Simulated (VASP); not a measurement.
# CaCdF4 (R-3m) in VASP: further runs

CaCdF4 is run at these levels: r2SCAN, PBE; tasks: single point, relaxation of cell and atoms.

Program: VASP 6.6.1. These are calculated values, not measurements. Logs are shortened: lines on timing, memory, paths and dates and some standing lists are left out, and cuts for length are marked.

## 1. The cell of the first run

Symmetry: R-3m, No. 166, trigonal system. The conventional cell has a = 3.824 Å, b = 3.824 Å, c = 18.799 Å, α = 90.00°, β = 90.00°, γ = 120.00°. Within 3.1 Å of Cd (site symmetry -3m) lie 8 F at 2.34 Å. Within 3.1 Å of F (site symmetry 3m) lie 1 Cd at 2.34 Å and 3 Ca at 2.35 Å and 6 F at 2.71 to 2.72 Å. Within 3.1 Å of F (site symmetry 3m) lie 3 Cd at 2.34 Å and 1 Ca at 2.36 Å and 6 F at 2.70 to 2.71 Å. Ca (site symmetry -3m) has 8 F at 2.35 to 2.36 Å within 3.1 Å.

## 2. Single point, r2SCAN

Contents of POSCAR:

```
CaCdF4
1.0
    1.9120005209      1.1038940137      6.2664304147
   -1.9120005209      1.1038940137      6.2664304147
    0.0000000000     -2.2077880326      6.2664304138
Cd F Ca
1 4 1
Direct
    0.0000000000      0.0000000000      0.0000000000
    0.1244780409      0.1244780409      0.1244780409
    0.3746415348      0.3746415348      0.3746415348
    0.6253584652      0.6253584652      0.6253584652
    0.8755219591      0.8755219591      0.8755219591
    0.5000000000      0.5000000000      0.5000000000
```

Contents of INCAR.step1:

```
SYSTEM = CaCdF4
  PREC = Accurate
  ENCUT = 520
  ISMEAR = 0
  SIGMA = 0.01
  LREAL = .False.
  LASPH = .True.
  NELM = 100
  NBANDS = 34
  GGA = PE
  ALGO = Normal
  EDIFF = 1E-4
  LWAVE = .True.
  LCHARG = .False.
```

Contents of INCAR.step2:

```
SYSTEM = CaCdF4
  PREC = Accurate
  ENCUT = 520
  EDIFF = 1E-7
  ISMEAR = 0
  SIGMA = 0.01
  LREAL = .False.
  LASPH = .True.
  NELM = 100
  ALGO = Normal
  ISIF = 2
  LWAVE = .False.
  LCHARG = .True.
  METAGGA = R2SCAN
  LMIXTAU = .True.
  LELF = .True.
  LVHAR = .True.
  NBANDS = 34
  ISTART = 1
```

Contents of KPOINTS:

```
regular mesh
0
Gamma
  8 8 8
  0 0 0
```

Potentials or basis: VASP PAW PBE potentials, release 64 (Cd, F, Ca_sv).

Launch:

```sh
$ cat potpaw_PBE.64/Cd/POTCAR potpaw_PBE.64/F/POTCAR potpaw_PBE.64/Ca_sv/POTCAR > POTCAR
$ cp INCAR.step1 INCAR
$ mpirun -np 1 vasp_std > vasp.out
$ cp INCAR.step2 INCAR
$ mpirun -np 1 vasp_std > vasp.out
```

OUTCAR:

```text
SYSTEM = CaCdF4
   PREC = Accurate
   ENCUT = 520
   EDIFF = 1E-7
   ISMEAR = 0
   LREAL = .False.
   LASPH = .True.
   NELM = 100
   ISIF = 2
   METAGGA = R2SCAN
   ISTART = 1

 ion  position               nearest neighbor table
   1  0.000  0.000  0.000-   2 2.34   5 2.34   4 2.34   3 2.34   4 2.34   4 2.34   3 2.34   3 2.34

   2  0.124  0.124  0.124-   1 2.34   6 2.35   6 2.35   6 2.35
   3  0.375  0.375  0.375-   1 2.34   1 2.34   1 2.34   6 2.36
   4  0.625  0.625  0.625-   1 2.34   1 2.34   1 2.34   6 2.36
   5  0.876  0.876  0.876-   1 2.34   6 2.35   6 2.35   6 2.35
   6  0.500  0.500  0.500-   2 2.35   5 2.35   2 2.35   2 2.35   5 2.35   5 2.35   4 2.36   3 2.36

  LATTYP: Found a trigonal (rhomboedric) cell.
 ALAT       =     6.6439805936
 COS(alpha) =     0.8343660734

  Lattice vectors:

 A1 = (   1.9120005209,   1.1038940137,   6.2664304147)
 A2 = (  -1.9120005209,   1.1038940137,   6.2664304147)
 A3 = (   0.0000000000,  -2.2077880326,   6.2664304138)

Analysis of symmetry for initial positions (statically):
=====================================================================
 Subroutine PRICEL returns:
 Original cell was already a primitive cell.

 Routine SETGRP: Setting up the symmetry group for a
 trigonal (rhombohedral) supercell.

 Subroutine GETGRP returns: Found 12 space group operations
 (whereof 12 operations were pure point group operations)
 out of a pool of 12 trial point group operations.

The static configuration has the point symmetry D_3d.

Analysis of symmetry for dynamics (positions and initial velocities):
=====================================================================
 Subroutine PRICEL returns:
 Original cell was already a primitive cell.

 Routine SETGRP: Setting up the symmetry group for a
 trigonal (rhombohedral) supercell.

 Subroutine GETGRP returns: Found 12 space group operations
 (whereof 12 operations were pure point group operations)
 out of a pool of 12 trial point group operations.

The dynamic configuration has the point symmetry D_3d.

 Subroutine INISYM returns: Found 12 space group operations
 (whereof 12 operations are pure point group operations),
 and found     1 'primitive' translations

----------------------------------------------------------------------------------------

                                     Primitive cell

  volume of cell :      79.3573

  direct lattice vectors                    reciprocal lattice vectors
     1.912000521  1.103894014  6.266430415     0.261506205  0.150980678  0.053193495
    -1.912000521  1.103894014  6.266430415    -0.261506205  0.150980678  0.053193495
     0.000000000 -2.207788033  6.266430414     0.000000000 -0.301961356  0.053193495

  length of vectors
     6.643980594  6.643980594  6.643980594     0.306610842  0.306610842  0.306610842

  position of ions in fractional coordinates (direct lattice)
     0.000000000  0.000000000  0.000000000
     0.124478041  0.124478041  0.124478041
     0.374641535  0.374641535  0.374641535
     0.625358465  0.625358465  0.625358465
     0.875521959  0.875521959  0.875521959
     0.500000000  0.500000000  0.500000000

  ion indices of the primitive-cell ions
   primitive index   ion index
                 1           1
                 2           2
                 3           3
                 4           4
                 5           5
                 6           6

----------------------------------------------------------------------------------------

 KPOINTS: regular mesh

Automatic generation of k-mesh.
 Grid dimensions read from file:
 generate k-points for:    8    8    8

 Generating k-lattice:

  Cartesian coordinates                     Fractional coordinates (reciprocal lattice)
     0.032688276  0.018872585  0.006649187     0.125000000 -0.000000000 -0.000000000
    -0.032688276  0.018872585  0.006649187    -0.000000000  0.125000000 -0.000000000
     0.000000000 -0.037745169  0.006649187     0.000000000  0.000000000  0.125000000

  Length of vectors
     0.038326355  0.038326355  0.038326355

  Shift w.r.t. Gamma in fractional coordinates (k-lattice)
     0.000000000  0.000000000  0.000000000

 Subroutine IBZKPT returns following result:
 ===========================================

 Found     65 irreducible k-points:

 Following reciprocal coordinates:
            Coordinates               Weight
  0.000000  0.000000  0.000000      1.000000
  0.125000 -0.000000  0.000000      6.000000
  0.250000 -0.000000  0.000000      6.000000
  0.375000 -0.000000 -0.000000      6.000000
  0.500000 -0.000000  0.000000      3.000000
  0.125000  0.125000  0.000000      6.000000
[... 16 lines left out ...]
  0.250000  0.125000  0.125000      6.000000
  0.375000  0.125000  0.125000      6.000000
 [... further k-points ...]
   k-points           NKPTS =     65   k-points in BZ     NKDIM =     65   number of bands    NBANDS=     34
   number of dos      NEDOS =    301   number of ions     NIONS =      6
   total plane-waves  NPLWV = 125000
   dimension x,y,z NGX =    50 NGY =   50 NGZ =   50
   dimension x,y,z NGXF=   100 NGYF=  100 NGZF=  100
   ions per type =               1   4   1
   NGX,Y,Z   is equivalent  to a cutoff of  12.51, 12.51, 12.51 a.u.
   NGXF,Y,Z  is equivalent  to a cutoff of  25.02, 25.02, 25.02 a.u.
 SYSTEM =  CaCdF4
   PREC   = accura    normal or accurate (medium, high low for compatibility)
   ISTART =      1    job   : 0-new  1-cont  2-samecut
   ICHARG =      0    charge: 1-file 2-atom 10-const
   ISPIN  =      1    spin polarized calculation?
   LNONCOLLINEAR =      F non collinear calculations
   LSORBIT =      F    spin-orbit coupling
   LASPH  =      T    aspherical Exc in radial PAW
   ENCUT  =  520.0 eV  38.22 Ry    6.18 a.u.  12.35 12.35 12.35*2*pi/ulx,y,z
   NELM   =    100;   NELMIN=  2; NELMDL=  0     # of ELM steps
   EDIFF  = 0.1E-06   stopping-criterion for ELM
   LREAL  =      F    real-space projection
   EDIFFG = 0.1E-05   stopping-criterion for IOM
   NSW    =      0    number of steps for IOM
   IBRION =     -1    ionic relax: 0-MD 1-quasi-New 2-CG
   NFREE  =      0    steps in history (QN), initial steepest desc. (CG)
   ISIF   =      2    stress and relaxation
   ISYM   =      2    0-nonsym 1-usesym 2-fastsym
   POTIM  = 0.5000    time-step for ionic-motion
   TEBEG  =    0.0;   TEEND  =   0.0 temperature during run
   PSTRESS=    0.0 pullay stress
   NELECT =      50.0000    total number of electrons
   NUPDOWN=      -1.0000    fix difference up-down
   EMIN   =  10.00;   EMAX   =-10.00  energy-range for DOS
   EFERMI =   0.00;   METHOD = LEGACY
   ISMEAR =     0;   SIGMA  =   0.01  broadening in eV -4-tet -1-fermi 0-gaus
   EFERMI_NEDOS =   21; number of points for ismear=-14 and -15
   IALGO  =     38    algorithm
   IMIX   =      4    mixing-type and parameters
     AMIX     =   0.40;   BMIX     =  1.00
     AMIX_MAG =   1.60;   BMIX_MAG =  1.00
  volume/ion in A,a.u.               =      13.23        89.25
  Fermi-wavevector in a.u.,A,eV,Ry     =   1.403468  2.652170 26.799705  1.969723
  Thomas-Fermi vector in A             =   2.526127
   LORBIT       =      0    0 simple, 1 ext, 2 COOP (PROOUT), +10 PAW based schemes
   METAGGA = R2SCAN    functional components
   LHFCALC =     F    Hartree Fock is set to
   AEXX    =    0.0000 exact exchange contribution
   IVDW    =     0    specifies the selected vdW correction
   LEPSILON=     F    determine dielectric tensor
   LRPA    =     F    only Hartree local field effects (RPA)
 non-spin polarized calculation
 Gauss-broadening in eV      SIGMA  =   0.01
  energy-cutoff  :      520.00
  volume of cell :       79.36
 maximum number of plane-waves:      2158
 NGX is ok and might be reduce to    50
   NGX = 25   NGY = 25   NGZ = 25

 number of electron      49.9999996 magnetization

 Free energy of the ion-electron system (eV)
  ---------------------------------------------------
  ext. energy  EPLUGINS =         0.00000000
  ---------------------------------------------------
  free energy    TOTEN  =       -59.65941232 eV

  energy without entropy =      -59.65941232  energy(sigma->0) =      -59.65941232

 E-fermi :  -1.5045     XC(G=0): -10.6737

 val. band max:       -1.6410508396   @ k =   0.5000   0.5000   0.0000
 cond. band min:       3.4961541778   @ k =   0.0000   0.0000   0.0000
 fundamental gap:      5.1372050174
 Fermi energy:        -1.5045483688

 k-point     1 :       0.0000    0.0000    0.0000
  band No.  band energies     occupation
      1     -39.0183      2.00000
      2     -23.1898      2.00000
      3     -22.9259      2.00000
      4     -22.7377      2.00000
      5     -22.2668      2.00000
      6     -19.1231      2.00000
[... 26 lines left out ...]
     33      10.4506      0.00000
     34      12.8004      0.00000

 k-point     2 :       0.1250   -0.0000    0.0000
  band No.  band energies     occupation
      1     -39.0145      2.00000
      2     -23.1765      2.00000
      3     -22.9157      2.00000
      4     -22.7654      2.00000
      5     -22.3023      2.00000
      6     -19.1317      2.00000
[... 26 lines left out ...]
     33      10.2805      0.00000
     34      12.5493      0.00000

 k-point     3 :       0.2500   -0.0000    0.0000
  band No.  band energies     occupation
      1     -39.0052      2.00000
      2     -23.1562      2.00000
      3     -22.8835      2.00000
      4     -22.8111      2.00000
      5     -22.4014      2.00000
      6     -19.1523      2.00000
[... 26 lines left out ...]
     33      10.6152      0.00000
     34      12.3499      0.00000
[... 704 lines left out ...]
 k-point    23 :       0.2500    0.1250    0.1250
  band No.  band energies     occupation
      1     -39.0145      2.00000
      2     -23.1931      2.00000
      3     -22.9472      2.00000
      4     -22.6991      2.00000
      5     -22.3165      2.00000
      6     -19.1317      2.00000
[... 26 lines left out ...]
     33      10.6177      0.00000
     34      12.5998      0.00000

 k-point    24 :       0.3750    0.1250    0.1250
  band No.  band energies     occupation
      1     -39.0052      2.00000
      2     -23.1651      2.00000
      3     -22.9425      2.00000
      4     -22.7296      2.00000
      5     -22.4109      2.00000
      6     -19.1524      2.00000
[... 26 lines left out ...]
     33      10.8634      0.00000
     34      12.6557      0.00000

 [... further k-points ...]

------------------------ aborting loop because EDIFF is reached ----------------------------------------

  FORCE on cell =-STRESS in cart. coord.  units (eV):
  Direction    XX          YY          ZZ          XY          YZ          ZX
  --------------------------------------------------------------------------------------
  -------------------------------------------------------------------------------------
  Total        0.4061350      0.4061350      0.3960467      0.0000000      0.0000000      0.0000000
  in kB        8.1996270      8.1996270      7.9959508      0.0000000      0.0000000      0.0000000
  external PRESSURE =       8.1317349 kB  Pullay stress =       0.0000000 kB

 VOLUME and BASIS-vectors are now :
 -----------------------------------------------------------------------------
  energy-cutoff  :      520.00
  volume of cell :       79.36
      direct lattice vectors                 reciprocal lattice vectors
     1.912000521  1.103894014  6.266430415     0.261506205  0.150980678  0.053193495
    -1.912000521  1.103894014  6.266430415    -0.261506205  0.150980678  0.053193495
     0.000000000 -2.207788033  6.266430414     0.000000000 -0.301961356  0.053193495

 POSITION                                       TOTAL-FORCE (eV/Angst)
 -----------------------------------------------------------------------------------
      0.00000      0.00000      0.00000         0.000000     -0.000000     -0.000000
      0.00000     -0.00000      2.34010        -0.000000     -0.000000      0.011336
      0.00000     -0.00000      7.04300        -0.000000     -0.000000      0.013477
      0.00000     -0.00000     11.75630        -0.000000      0.000000     -0.013477
      0.00000     -0.00000     16.45919        -0.000000      0.000000     -0.011336
      0.00000     -0.00000      9.39965        -0.000000     -0.000000     -0.000000
 -----------------------------------------------------------------------------------
    total drift:                               -0.000000     -0.000000      0.000000

  FREE ENERGIE OF THE ION-ELECTRON SYSTEM (eV)
  ---------------------------------------------------
  free  energy   TOTEN  =       -59.6594123154 eV

  energy  without entropy=      -59.6594123154  energy(sigma->0) =      -59.65941232
```

Wall time 12 min (1 thread of Intel Xeon 6975P-C (Granite Rapids), shared host); peak memory 0.49 GiB.

Results:

* Free energy: -59.6594 eV
* Pressure: 0.8 GPa
* Largest force: 0.013 eV/Å
* Band gap on the k mesh: 5.14 eV (least direct gap 5.45 eV)

Forces in eV/Å, atoms in the order of the input:
```
Cd   0.000  0.000  0.000
F    0.000  0.000  0.011
F    0.000  0.000  0.013
F    0.000  0.000 -0.013
F    0.000  0.000 -0.011
Ca   0.000  0.000  0.000
```

Caveat: the PAW data sets were made with another functional, which shifts forces and pressure a little. A k mesh can miss the band edges.

## 3. Relaxation of cell and atoms, PBE

This run uses another cell than the first one, of 12.23 Å³/atom.

Contents of INCAR:

```
PREC = Accurate
ENCUT = 600
EDIFF = 1E-7
ISMEAR = -1
SIGMA = 0.02
LREAL = F
LASPH = T
NELM = 100
ALGO = Normal
ISIF = 3
LWAVE = F
LCHARG = F
GGA = PE
IBRION = 2
NSW = 80
EDIFFG = -0.005
```

Contents of KPOINTS:

```
regular mesh
0
Gamma
  8 8 8
```

Contents of POSCAR:

```
CaCdF4
1.0
    1.8651184100      1.0768266100      6.0914512000
   -1.8651184100      1.0768266100      6.0914512000
    0.0000000000     -2.1536532300      6.0914512000
Cd F Ca
1 4 1
Direct
    0.0000000000      0.0000000000      0.0000000000
    0.1250000000      0.1250000000      0.1250000000
    0.3750000000      0.3750000000      0.3750000000
    0.6250000000      0.6250000000      0.6250000000
    0.8750000000      0.8750000000      0.8750000000
    0.5000000000      0.5000000000      0.5000000000
```

Potentials or basis: VASP PAW PBE potentials, release 64 (Cd, F, Ca_sv).

Launch:

```sh
$ cat potpaw_PBE.64/Cd/POTCAR potpaw_PBE.64/F/POTCAR potpaw_PBE.64/Ca_sv/POTCAR > POTCAR
$ mpirun -np 1 vasp_std > vasp.out
```

Run time: 23 min. Hardware: 1 thread of Intel Xeon 6975P-C (Granite Rapids), shared host; peak memory 0.51 GiB.

It converged, with:

```
Free energy                           : -28.2277 eV
Relaxed volume                        : 13.91 Å³/atom
Relaxed cell                          : a = 6.757 Å, b = 6.757 Å, c = 6.757 Å, α = 33.45°, β = 33.45°, γ = 33.45°
Space group after relaxing (to 0.1 Å) : R-3m (No. 166)
Energy gained by relaxing             : 68.3 meV/atom
Ionic steps                           : 9
Pressure after relaxing               : 0.0 GPa
Largest force after relaxing          : 0.004 eV/Å
Band gap on the k mesh                : 4.23 eV (least direct gap 4.58 eV)
```

Forces on the atoms (eV/Å):
```
Cd   0.000  0.000  0.000
F    0.000  0.000  0.000
F    0.000  0.000  0.004
F    0.000  0.000 -0.004
F    0.000  0.000  0.000
Ca   0.000  0.000  0.000
```

Step by step:
```tsv
step	energy change (eV)	largest force (eV/Å)	pressure (GPa)	volume (Å³)
1	0.0000	0.0757	14.76	73.40
2	-0.3893	0.0457	-2.45	86.04
3	-0.4098	0.0303	0.09	83.36
4	-0.4097	0.0317	-0.12	83.56
5	-0.4099	0.0215	0.00	83.44
6	-0.4100	0.0139	0.10	83.35
7	-0.4101	0.0057	0.04	83.42
8	-0.4101	0.0053	0.00	83.46
9	-0.4101	0.0044	0.00	83.46
```

Final structure:
```cif
data_structure
_symmetry_space_group_name_H-M 'P 1'
_symmetry_Int_Tables_number 1
_cell_length_a 6.7565
_cell_length_b 6.7565
_cell_length_c 6.7565
_cell_angle_alpha 33.450
_cell_angle_beta 33.450
_cell_angle_gamma 33.450
_cell_volume 83.46
loop_
_atom_site_label
_atom_site_type_symbol
_atom_site_fract_x
_atom_site_fract_y
_atom_site_fract_z
_atom_site_occupancy
Cd1 Cd 0.00000 0.00000 0.00000 1
F1 F 0.12491 0.12491 0.12491 1
F2 F 0.37499 0.37499 0.37499 1
F3 F 0.62501 0.62501 0.62501 1
F4 F 0.87509 0.87509 0.87509 1
Ca1 Ca 0.50000 0.50000 0.50000 1
```

Levels at points of the mesh, in eV from the valence-band top:
```csv
k point,band 22,band 23,band 24,band 25,band 26,band 27,band 28,band 29
"(0.00, 0.00, 0.00)",-0.46,-0.46,-0.35,-0.35,4.23,9.09,9.09,9.54
"(0.50, 0.00, 0.00)",-0.61,-0.43,-0.12,-0.05,7.16,8.25,9.31,9.50
"(0.50, 0.50, 0.00)",-0.92,-0.16,-0.10,0.00,7.07,8.51,9.44,9.50
"(0.50, 0.50, 0.50)",-0.68,-0.68,-0.27,-0.27,4.93,7.69,9.07,9.07
```

A k mesh can miss the band edges.

## 4. Single point, PBE, non-collinear spin, zero start, spin-orbit coupling

Contents of INCAR:

```
PREC = Accurate
ENCUT = 520
EDIFF = 1E-7
ISMEAR = 0
SIGMA = 0.01
LREAL = False
LASPH = True
NELM = 150
ALGO = Normal
ISIF = 2
LWAVE = False
LCHARG = False
MAGMOM = 0 0 0 0 0 0 0 0 0 0 0 0 0 0 0 0 0 0
LORBIT = 11
LSORBIT = True
GGA_COMPAT = False
LORBMOM = True
GGA = PE
NBANDS = 66
KPAR = 4
```

KPOINTS is that of step 3.

Contents of POSCAR:

```
CaCdF4
1.0
    1.9120005209      1.1038940137      6.2664304147
   -1.9120005209      1.1038940137      6.2664304147
    0.0000000000     -2.2077880326      6.2664304138
Cd F Ca
1 4 1
Direct
    0.0000000000      0.0000000000      0.0000000000
    0.1244780409      0.1244780409      0.1244780409
    0.3746415348      0.3746415348      0.3746415348
    0.6253584652      0.6253584652      0.6253584652
    0.8755219591      0.8755219591      0.8755219591
    0.5000000000      0.5000000000      0.5000000000
```

Launch:

```sh
$ cat potpaw_PBE.64/Cd/POTCAR potpaw_PBE.64/F/POTCAR potpaw_PBE.64/Ca_sv/POTCAR > POTCAR
$ mpirun -np 4 vasp_ncl > vasp.out
```

Run time: 17 min. Hardware: 4 MPI ranks of Intel Xeon Platinum 8259CL at 2.50GHz (Skylake/Cascade Lake), shared host; peak memory 1.2 GiB.

It converged, with:

| Property | Result |
| --- | --- |
| Free energy | -28.2017 eV |
| Pressure | 4.9 GPa |
| Largest force | 0.090 eV/Å |
| Net moment | 0.00 μB per cell |
| Valence electrons inside the program's atomic spheres | Cd 10.11; F 6.12, 6.09 (each value once); Ca 8.12 |

Forces on the atoms (eV/Å):
```
Cd   0.000  0.000  0.000
F    0.000  0.000  0.090
F    0.000  0.000  0.089
F    0.000  0.000 -0.089
F    0.000  0.000 -0.090
Ca   0.000  0.000  0.000
```

Moments on the atoms (μB; x, y, z):
```
Cd  0.00 0.00 0.00
F   0.00 0.00 0.00
F   0.00 0.00 0.00
F   0.00 0.00 0.00
F   0.00 0.00 0.00
Ca  0.00 0.00 0.00
```

Caveat: the cell stands under pressure.

## 5. Overview

| task | level | spin | cell | cutoff (eV) | smearing | gap on the mesh (eV) | pressure (GPa) | largest force (eV/Å) |
| --- | --- | --- | --- | --- | --- | --- | --- | --- |
| single point | r2SCAN | off | a = 6.644 Å, angles 33.5°, 6 atoms, atomic positions A | 520 | gaussian 0.01 eV | 5.14 | 0.8 | 0.01 |
| relaxation of cell and atoms | PBE | off | relaxed from a = 6.461 Å, angles 33.6°, 6 atoms, atomic positions B | 600 | fermi-dirac 0.02 eV | 4.23 | 0.0 | - |
| single point | PBE | non-collinear, zero start, SOC | a = 6.644 Å, angles 33.5°, 6 atoms, atomic positions A | 520 | gaussian 0.01 eV | - | 4.9 | 0.09 |

Alike in all rows: potentials or basis VASP PAW PBE potentials, release 64 (Cd, F, Ca_sv); k mesh 8 × 8 × 8.

Caveats: the PAW data sets were made with another functional, which shifts forces and pressure a little (at least some runs); the cell stands under pressure (at least some runs).

Absolute energies hang on the potentials; compare differences alone.
